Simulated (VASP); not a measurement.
# Si11N16 (a cell with a defect) in VASP: a series of runs, part 4 of 4

VASP 6.6.1. Earlier steps stand in the parts before.

## (6) Single point, PBE

Input file INCAR:

```
SYSTEM = Si11N16
PREC = Accurate
ENCUT = 520
EDIFF = 1E-6
ISMEAR = -1
SIGMA = 0.01
LREAL = .False.
LASPH = .True.
NELM = 120
ALGO = Normal
ISIF = 2
LWAVE = .False.
LCHARG = .False.
GGA = PE
NBANDS = 81
NELECT = 128.0
GGA_COMPAT = .False.
```

Input file KPOINTS:

```
Automatic mesh
0
Gamma
  1 1 1
  0 0 0
```

Input file POSCAR:

```
Si11N16
1.0
    7.6639217100      0.0000000000      0.0000000000
   -3.8319608600      6.6371509000      0.0000000000
    0.0000000000      0.0000000000      5.8525451500
Si N
11 16
Direct
    0.2285079185      0.8247513252      0.3786238198
    0.3942355295      0.2280971192      0.1252921560
    0.8170656317      0.5915157059      0.1262011622
    0.1815773805      0.3921592321      0.3730633330
    0.5902724853      0.7710778431      0.3768334876
    0.7678364385      0.1815426556      0.1263433226
    0.2282304714      0.8254480096      0.8699005082
    0.8251911389      0.5937610971      0.6259153763
    0.1855271105      0.4006098460      0.8803275956
    0.5885564151      0.7677746185      0.8763631665
    0.7807782292      0.1863263347      0.6277316801
    0.3312334696      0.6606973483      0.3715052074
    0.6596809024      0.3320795373      0.1295286035
    0.9620566822      0.6792890606      0.3689926254
    0.3054731121      0.9611434328      0.1230485168
    0.6708005083      0.7102258290      0.1277259689
    0.3089515926      0.2749129902      0.3616197647
    0.0251957950      0.3450216869      0.1249181307
    0.7085647104      0.0355015282      0.3754535751
    0.3310990193      0.6656372691      0.8792914652
    0.7048528654      0.3489691639      0.6270236121
    0.9612610108      0.6808347540      0.8826054080
    0.2811607305      0.9350048076      0.6243729705
    0.6747126260      0.7133086277      0.6255700565
    0.3439739175      0.3181209877      0.8943960048
    0.0454653212      0.3188494630      0.6286876745
    0.7085087468      0.0338139065      0.8782170608
```

Potentials or basis: VASP PAW PBE potentials, release 64 (Si, N).

Launch:

```bash
> cat potpaw_PBE.64/Si/POTCAR potpaw_PBE.64/N/POTCAR > POTCAR
> mpirun -np 1 vasp_gam > vasp.out
```

OUTCAR:

```text
SYSTEM = Si11N16
   PREC = Accurate
   ENCUT = 520
   EDIFF = 1E-6
   ISMEAR = -1
   LREAL = .False.
   LASPH = .True.
   NELM = 120
   ISIF = 2
   GGA = PE
   NELECT = 128.0

 ion  position               nearest neighbor table
   1  0.229  0.825  0.379-  23 1.61  15 1.75  14 1.77  12 1.79   7 2.88   7 2.98   5 3.00   8 3.05
                             2 3.07   3 3.11
   2  0.394  0.228  0.125-  17 1.64  25 1.65  13 1.78  15 1.80   4 2.90   9 2.91   3 3.04   6 3.06
                             1 3.07   7 3.07
   3  0.817  0.592  0.126-  14 1.72  22 1.72  13 1.74  16 1.76   8 2.93   8 2.93   6 2.97   2 3.04
                            10 3.07   5 3.08   1 3.11   7 3.12
   4  0.182  0.392  0.373-  17 1.63  26 1.75  12 1.79  18 1.80   9 2.88   2 2.90   9 2.97   5 3.02
                            11 3.05   6 3.10
   5  0.590  0.771  0.377-  12 1.73  16 1.74  24 1.74  19 1.76  10 2.92  10 2.93   1 3.00   4 3.02
                             3 3.08   6 3.10   8 3.11  11 3.13
   6  0.768  0.182  0.126-  13 1.72  18 1.73  19 1.75  27 1.76  11 2.92  11 2.94   3 2.97   2 3.06
                             5 3.10   4 3.10  10 3.12   9 3.12
   7  0.228  0.825  0.870-  23 1.61  15 1.74  20 1.76  22 1.78   1 2.88   1 2.98  10 3.01   8 3.04
                             2 3.07   9 3.11   3 3.12
   8  0.825  0.594  0.626-  21 1.62  22 1.76  14 1.76  24 1.80   3 2.93   3 2.93  11 2.97   7 3.04
                             1 3.05  10 3.10   5 3.11
   9  0.186  0.401  0.880-  25 1.63  26 1.74  20 1.76  18 1.79   4 2.88   2 2.91  10 2.96   4 2.97
[... 7 lines left out ...]
  14  0.962  0.679  0.369-   3 1.72   8 1.76   1 1.77
  15  0.305  0.961  0.123-   7 1.74   1 1.75   2 1.80
  16  0.671  0.710  0.128-   5 1.74  10 1.74   3 1.76
  17  0.309  0.275  0.362-   4 1.63   2 1.64
  18  0.025  0.345  0.125-   6 1.73   9 1.79   4 1.80
  19  0.709  0.036  0.375-   6 1.75   5 1.76  11 1.78
  20  0.331  0.666  0.879-  10 1.72   7 1.76   9 1.76
  21  0.705  0.349  0.627-  11 1.62   8 1.62
  22  0.961  0.681  0.883-   3 1.72   8 1.76   7 1.78
  23  0.281  0.935  0.624-   7 1.61   1 1.61
  24  0.675  0.713  0.626-   5 1.74  10 1.74   8 1.80
  25  0.344  0.318  0.894-   9 1.63   2 1.65
  26  0.045  0.319  0.629-   9 1.74   4 1.75  11 1.76
  27  0.709  0.034  0.878-   6 1.76  10 1.77  11 1.78

  LATTYP: Found a hexagonal cell.
 ALAT       =     7.6639217100
 C/A-ratio  =     0.7636488695

  Lattice vectors:

 A1 = (   7.6639217100,   0.0000000000,   0.0000000000)
 A2 = (  -3.8319608600,   6.6371509000,   0.0000000000)
 A3 = (   0.0000000000,   0.0000000000,   5.8525451500)

Analysis of symmetry for initial positions (statically):
=====================================================================
 Subroutine PRICEL returns:
 Original cell was already a primitive cell.

 Routine SETGRP: Setting up the symmetry group for a
 hexagonal supercell.

 Subroutine GETGRP returns: Found  1 space group operations
 (whereof  1 operations were pure point group operations)
 out of a pool of 24 trial point group operations.

The static configuration has the point symmetry C_1 .

Analysis of symmetry for dynamics (positions and initial velocities):
=====================================================================
 Subroutine PRICEL returns:
 Original cell was already a primitive cell.

 Routine SETGRP: Setting up the symmetry group for a
 hexagonal supercell.

 Subroutine GETGRP returns: Found  1 space group operations
 (whereof  1 operations were pure point group operations)
 out of a pool of 24 trial point group operations.
[... 108 lines left out ...]
  0.000000  0.000000  0.000000      1.000000
   k-points           NKPTS =      1   k-points in BZ     NKDIM =      1   number of bands    NBANDS=     81
   number of dos      NEDOS =    301   number of ions     NIONS =     27
   total plane-waves  NPLWV = 172800
   dimension x,y,z NGX =    60 NGY =   60 NGZ =   48
   dimension x,y,z NGXF=   120 NGYF=  120 NGZF=   96
   ions per type =              11  16
   NGX,Y,Z   is equivalent  to a cutoff of  13.02, 13.02, 13.63 a.u.
   NGXF,Y,Z  is equivalent  to a cutoff of  26.03, 26.03, 27.27 a.u.
 SYSTEM =  Si11N16
   PREC   = accura    normal or accurate (medium, high low for compatibility)
   ISTART =      0    job   : 0-new  1-cont  2-samecut
   ICHARG =      2    charge: 1-file 2-atom 10-const
   ISPIN  =      1    spin polarized calculation?
   LNONCOLLINEAR =      F non collinear calculations
   LSORBIT =      F    spin-orbit coupling
   LASPH  =      T    aspherical Exc in radial PAW
   ENCUT  =  520.0 eV  38.22 Ry    6.18 a.u.  14.25 14.25 10.88*2*pi/ulx,y,z
   NELM   =    120;   NELMIN=  2; NELMDL= -5     # of ELM steps
   EDIFF  = 0.1E-05   stopping-criterion for ELM
   LREAL  =      F    real-space projection
   EDIFFG = 0.1E-04   stopping-criterion for IOM
   NSW    =      0    number of steps for IOM
   IBRION =     -1    ionic relax: 0-MD 1-quasi-New 2-CG
   NFREE  =      0    steps in history (QN), initial steepest desc. (CG)
   ISIF   =      2    stress and relaxation
   ISYM   =      2    0-nonsym 1-usesym 2-fastsym
   POTIM  = 0.5000    time-step for ionic-motion
   TEBEG  =    0.0;   TEEND  =   0.0 temperature during run
   PSTRESS=    0.0 pullay stress
   NELECT =     128.0000    total number of electrons
   NUPDOWN=      -1.0000    fix difference up-down
   EMIN   =  10.00;   EMAX   =-10.00  energy-range for DOS
   EFERMI =   0.00;   METHOD = LEGACY
   ISMEAR =    -1;   SIGMA  =   0.01  broadening in eV -4-tet -1-fermi 0-gaus
   EFERMI_NEDOS =   21; number of points for ismear=-14 and -15
   IALGO  =     38    algorithm
   IMIX   =      4    mixing-type and parameters
     AMIX     =   0.40;   BMIX     =  1.00
     AMIX_MAG =   1.60;   BMIX_MAG =  1.00
  volume/ion in A,a.u.               =      11.03        74.41
  Fermi-wavevector in a.u.,A,eV,Ry     =   1.235622  2.334987 20.772856  1.526762
  Thomas-Fermi vector in A             =   2.370264
   LORBIT       =      0    0 simple, 1 ext, 2 COOP (PROOUT), +10 PAW based schemes
   GGA     = PE    functional components
   LHFCALC =     F    Hartree Fock is set to
   AEXX    =    0.0000 exact exchange contribution
   IVDW    =     0    specifies the selected vdW correction
   LEPSILON=     F    determine dielectric tensor
   LRPA    =     F    only Hartree local field effects (RPA)
 non-spin polarized calculation
  energy-cutoff  :      520.00
  volume of cell :      297.70
 maximum number of plane-waves:      3992
 NGX is ok and might be reduce to    60
   NGX = 29   NGY = 29   NGZ = 21

 number of electron     128.0000000 magnetization

 Free energy of the ion-electron system (eV)
  ---------------------------------------------------
  ext. energy  EPLUGINS =         0.00000000
  ---------------------------------------------------
  free energy    TOTEN  =      -184.19268443 eV

  energy without entropy =     -184.19268443  energy(sigma->0) =     -184.19268443

 E-fermi :   7.1698     XC(G=0): -10.6293

 val. band max:        6.9289995293   @ k =   0.0000   0.0000   0.0000
 cond. band min:       9.6269500129   @ k =   0.0000   0.0000   0.0000
 fundamental gap:      2.6979504835
 Fermi energy:         7.1697712024

 k-point     1 :       0.0000    0.0000    0.0000
  band No.  band energies     occupation
      1     -12.4327      2.00000
      2     -11.1065      2.00000
      3     -10.8364      2.00000
      4     -10.3886      2.00000
      5     -10.0418      2.00000
      6     -10.0245      2.00000
[... 68 lines left out ...]
     75      12.5385      0.00000
     76      12.7248      0.00000
 [bands above 76 left out]

------------------------ aborting loop because EDIFF is reached ----------------------------------------

  FORCE on cell =-STRESS in cart. coord.  units (eV):
  Direction    XX          YY          ZZ          XY          YZ          ZX
  --------------------------------------------------------------------------------------
  -------------------------------------------------------------------------------------
  Total       44.4983903     36.9944022     67.5703532     -2.4700094      0.6422153      0.3671158
  in kB      239.4844721    199.0989969    363.6547353    -13.2932653      3.4563183      1.9757690
  external PRESSURE =     267.4127348 kB  Pullay stress =       0.0000000 kB

 VOLUME and BASIS-vectors are now :
 -----------------------------------------------------------------------------
  energy-cutoff  :      520.00
  volume of cell :      297.70
      direct lattice vectors                 reciprocal lattice vectors
     7.663921710  0.000000000  0.000000000     0.130481500  0.075333529  0.000000000
    -3.831960860  6.637150900  0.000000000     0.000000000  0.150667058  0.000000000
     0.000000000  0.000000000  5.852545150     0.000000000  0.000000000  0.170865833

 POSITION                                       TOTAL-FORCE (eV/Angst)
 -----------------------------------------------------------------------------------
     -1.40915      5.47400      2.21591        -0.009351      0.001150     -0.023641
      2.14733      1.51391      0.73328         0.046732     -0.014442      0.001196
      3.99526      3.92598      0.73860        -0.005913      0.009435      0.000428
     -0.11114      2.60282      2.18337        -0.026375      0.016449      0.014190
      1.56906      5.11776      2.20544         0.020726      0.001830     -0.001649
      5.18897      1.20493      0.73943        -0.004805     -0.013586     -0.001392
[... 19 lines left out ...]
     -0.87338      2.11625      3.67942         0.002980      0.010639      0.006080
      5.30038      0.22443      5.13980        -0.000962      0.007864     -0.002065
 -----------------------------------------------------------------------------------
    total drift:                                0.000134     -0.000018      0.000041

  FREE ENERGIE OF THE ION-ELECTRON SYSTEM (eV)
  ---------------------------------------------------
  free  energy   TOTEN  =      -184.1926844258 eV

  energy  without entropy=     -184.1926844257  energy(sigma->0) =     -184.19268443
```

It took 46 s on 1 thread of Intel Xeon 8481C, shared host; peak memory 0.39 GiB.

Results:

```yaml
Free_energy: -184.1927 eV
Largest_force: 0.049 eV/Å
```

Forces in eV/Å, atoms in the order of the input:
```
Si  -0.009  0.001 -0.024
Si   0.047 -0.014  0.001
Si  -0.006  0.009  0.000
Si  -0.026  0.016  0.014
Si   0.021  0.002 -0.002
Si  -0.005 -0.014 -0.001
Si  -0.006  0.001  0.024
Si  -0.005  0.025  0.002
Si  -0.030  0.011 -0.014
Si   0.019 -0.005  0.002
Si   0.015 -0.027  0.001
N   -0.015 -0.008 -0.005
N   -0.018 -0.011 -0.003
N    0.009 -0.003  0.001
N   -0.007 -0.005 -0.003
N    0.000 -0.001 -0.001
N    0.004 -0.010 -0.007
N    0.015  0.006 -0.001
N   -0.002  0.005  0.004
N   -0.020 -0.005  0.004
N   -0.013  0.000 -0.004
N    0.009 -0.003 -0.002
N    0.005  0.001  0.001
N    0.004  0.004  0.001
N    0.014  0.007  0.006
N    0.003  0.011  0.006
N   -0.001  0.008 -0.002
```

Levels at points of the mesh, in eV from the Fermi level:
| k point | band 62 | band 63 | band 64 | band 65 | band 66 | band 67 |
| --- | --- | --- | --- | --- | --- | --- |
| (0.00, 0.00, 0.00) | -1.01 | -1.00 | -0.24 | 2.46 | 2.91 | 2.93 |

Caveat: the k points lie up to 1.07 Å⁻¹ apart, too coarse for converged energies, forces and pressures; the cell carries a net charge on a neutralising background, which shifts energy and pressure; the cell is charged against a uniform background, so pressure and absolute levels hang on convention.
